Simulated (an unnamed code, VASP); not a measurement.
One calculation of Sn, two programs

The input INCAR:

```
PREC = Accurate ; ENCUT = 520
EDIFF = 1E-6 ; ISMEAR = 0
SIGMA = 0.15 ; LREAL = False
LASPH = True ; NELM = 80
ALGO = Fast ; ISIF = 2
LWAVE = False ; LCHARG = True
GGA = PE ; IVDW = 12
LELF = True ; LVHAR = True
NBANDS = 13
```

File KPOINTS:

```
Automatic mesh
0
Gamma
  24 24 24
```

The input POSCAR:

```
Sn
1.0
   -1.8947590656      1.8949827914      2.3408900071
    1.8947590656     -1.8949827914      2.3408900071
    1.8947590656      1.8949827914     -2.3408900071
Sn
1
Direct
    0.0000000000      0.0000000000      0.0000000000
```

Input for the unnamed code:

```yaml
crystal:
  lattice:
    - [-1.8947590656, 1.8949827914, 2.3408900071]
    - [1.8947590656, -1.8949827914, 2.3408900071]
    - [1.8947590656, 1.8949827914, -2.3408900071]
  atoms:
    - { symbol: Sn, position: [0.0, 0.0, 0.0] }
basis:
  ecutwfc: 420
kpoints:
  mp_grid: { grid: [24, 24, 24] }
hamiltonian:
  xc: pbe
  dispersion: d3bj
scf:
  occupations: { method: gaussian, width: 0.15 }
output:
  forces: true
  stress: true
  eigenvalues: true
```

Change from the starting cell: strain +0.080 along x and y, +0.080 along z, atoms carried along.

Alike in both runs: task single point; functional PBE; dispersion D3(BJ); k mesh 24 × 24 × 24; occupations gaussian, width 0.15 eV; no spin polarisation.

```csv
,VASP,unnamed code
version,VASP 6.6.1,unnamed code
potentials or method,"VASP PAW PBE potentials, release 64 (Sn_d)","scalar-relativistic, plane waves, PAW"
plane-wave cutoff (eV),520,420
valence electrons in the cell,14,14
```

|  | VASP | unnamed code | unnamed code less VASP |
| --- | --- | --- | --- |
| gap on the k mesh at the Fermi level (eV) | none | none | - |
| pressure (GPa) | -6.1 | -6.1 | +0.01 |
| traceless stress, the component that is largest in VASP (GPa) | 0.38 | 0.38 | 0.000 |

A gap of «none» marks a metal or a gap that the smearing closes. The unnamed code's warnings: dispersion switch in reach.

Time and hardware:

|  | unnamed code | VASP |
| --- | --- | --- |
| wall time | 18 s | not given |
| run on | 2 threads | 1 core |
| processor | Arm Neoverse V2 | virtual AMD Turin |
| launch command | `dft run input.yaml --threads 2 --pin off --max-ram 5120MiB --backend cpu --events-out ev --progress --plain --runs-dir out` | `mpirun -np 1 vasp_std > vasp.out` |

Each time is that of a single run on a shared host, so it is rough. A run may also have computed things that aren't shown. The unnamed code was a development build.
